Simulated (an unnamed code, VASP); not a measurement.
# Gd in VASP and in the unnamed code

```xyz
2
Lattice="1.8237 -3.1587 0.0000 1.8237 3.1587 0.0000 0.0000 0.0000 5.8375" Properties=species:S:1:pos:R:3 pbc="T T T"
Gd    1.8237   -1.0529    1.4594
Gd    1.8237    1.0529    4.3781
```

Alike in both runs: task single point; functional PBE; k mesh 12 × 12 × 6; occupations fermi-dirac, width 0.05 eV; collinear spin.

|  | VASP | unnamed code |
| --- | --- | --- |
| version | VASP 6.6.1 | unnamed code |
| potentials or method | VASP PAW PBE potentials, release 64 (Gd), cutoff 520 eV | all-electron LAPW, scalar-relativistic |

```csv
,VASP,unnamed code,unnamed code less VASP
pressure (GPa),0.0,0.0,+0.01
net moment per atom (μB),7.66,7.66,-0.004
size of the moment on the site where the two differ most (μB),7.00,7.50,+0.497
```

Site moments also hang on the region over which each program counts them. The unnamed code ran all-electron here, and VASP with PAW potentials.

Spin-orbit coupling is off throughout.

How long it took:

- unnamed code: 20 s of wall time on 2 threads of an Intel Xeon 6975P-C (Granite Rapids), started by `dft run input.yaml --threads 2 --pin off --max-ram 6144MiB --backend cpu --events-out ev --progress --plain --runs-dir out`.

Each run was timed once on a host shared with other jobs, which can slow it. A time includes anything else that the run computed. The unnamed code was a development build.
